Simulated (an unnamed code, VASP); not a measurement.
## One calculation of CO2, two programs

The input INCAR:

```
PREC     = Accurate       # precision mode
ENCUT    = 600            # plane-wave cutoff, eV
EDIFF    = 1E-6           # SCF threshold, eV
ISMEAR   = 0              # smearing method
SIGMA    = 0.1            # smearing width, eV
LREAL    = False          # projectors in reciprocal space
LASPH    = True           # aspherical terms in the spheres
NELM     = 150            # most SCF steps
ALGO     = Normal         # electronic algorithm
ISIF     = 3              # what is computed and relaxed
LWAVE    = False          # write WAVECAR
LCHARG   = False          # write CHGCAR
ISPIN    = 2              # spin polarisation
MAGMOM   = 0 0 0.62 0.62 0.62 0.62 # initial moments
LORBIT   = 11             # projections on sites
GGA      = PE             # functional
IBRION   = 2              # ionic algorithm
NSW      = 90             # ionic steps
EDIFFG   = -0.04          # ionic threshold
```

Contents of KPOINTS:

```
Automatic mesh
0
Gamma
  4 4 4
```

Contents of POSCAR:

```
CO2
1.0
    4.2543311141      0.0000000000      0.0000000000
    0.0000000000      4.2543311141      0.0000000000
    0.0000000000      0.0000000000      4.2543311141
C O
2 4
Direct
    0.0000000000      0.0000000000      0.0000000000
    0.5000000000      0.5000000000      0.5000000000
    0.2500000000      0.2500000000      0.2500000000
    0.2500000000      0.7500000000      0.7500000000
    0.7500000000      0.7500000000      0.2500000000
    0.7500000000      0.2500000000      0.7500000000
```

Input for the unnamed code:

```yaml
crystal:
  lattice:
    - [4.2543311141, 0.0, 0.0]
    - [0.0, 4.2543311141, 0.0]
    - [0.0, 0.0, 4.2543311141]
  atoms:
    - { symbol: C, position: [0.0, 0.0, 0.0] }
    - { symbol: C, position: [0.5, 0.5, 0.5] }
    - { symbol: O, position: [0.25, 0.25, 0.25], spin: 0.62 }
    - { symbol: O, position: [0.25, 0.75, 0.75], spin: 0.62 }
    - { symbol: O, position: [0.75, 0.75, 0.25], spin: 0.62 }
    - { symbol: O, position: [0.75, 0.25, 0.75], spin: 0.62 }
basis:
  ecutwfc: 420
kpoints:
  mp_grid: { grid: [4, 4, 4] }
hamiltonian:
  xc: pbe
scf:
  occupations: { method: gaussian, width: 0.1 }
  lower_state_search: "off"
output:
  forces: true
  stress: true
  eigenvalues: true
  populations: true
magnetization:
  spin_polarized: true
relax:
  adjacent_minimum: "off"
  f_tol: 0.04
  max_steps: 70
  cell: { stress_tol: 0.4 }
```

Alike in both runs: task relaxation of cell and atoms; functional PBE; k mesh 4 × 4 × 4; occupations gaussian, width 0.1 eV; collinear spin.

```csv
,VASP,unnamed code
version,VASP 6.6.1,unnamed code
potentials or method,"VASP PAW PBE potentials, release 64 (C, O), cutoff 600 eV","scalar-relativistic, plane waves, PAW"
valence electrons in the cell,32,32
```

The unnamed code gave:

| Item | Value |
| --- | --- |
| gap on the k mesh at the Fermi level, each at its own relaxed structure (eV) | 1.23 |
| net moment per atom (μB) | 0.00 |
| relaxed volume (Å³/atom) | 6.04 |
| relaxed cell length with the largest relative difference (Å) | 3.310 |

What did VASP give for the same quantities?

gap on the k mesh at the Fermi level, each at its own relaxed structure (eV): 1.19; net moment per atom (μB): 0.00; relaxed volume (Å³/atom): 6.05; relaxed cell length with the largest relative difference (Å): 3.311.

The unnamed code's warnings: seeded moment not kept.

Noted on VASP's run: the volume moved by over 15 %.

Cost of the runs:

|  | unnamed code | VASP |
| --- | --- | --- |
| wall time | 14 s | not given |
| run on | 1 thread | 1 core |
| processor | Intel Xeon 6975P-C (Granite Rapids) | Intel Xeon 6975P-C (Granite Rapids) |
| launch command | `dft run input.yaml --threads 1 --pin off --max-ram 2560MiB --backend cpu --events-out ev --progress --plain --runs-dir out` | `mpirun -np 1 vasp_std > vasp.out` |

Each run was timed once on a shared host, so it is rough. The unnamed code's time covers its whole relaxation, of 10 steps. The unnamed code was a development build.
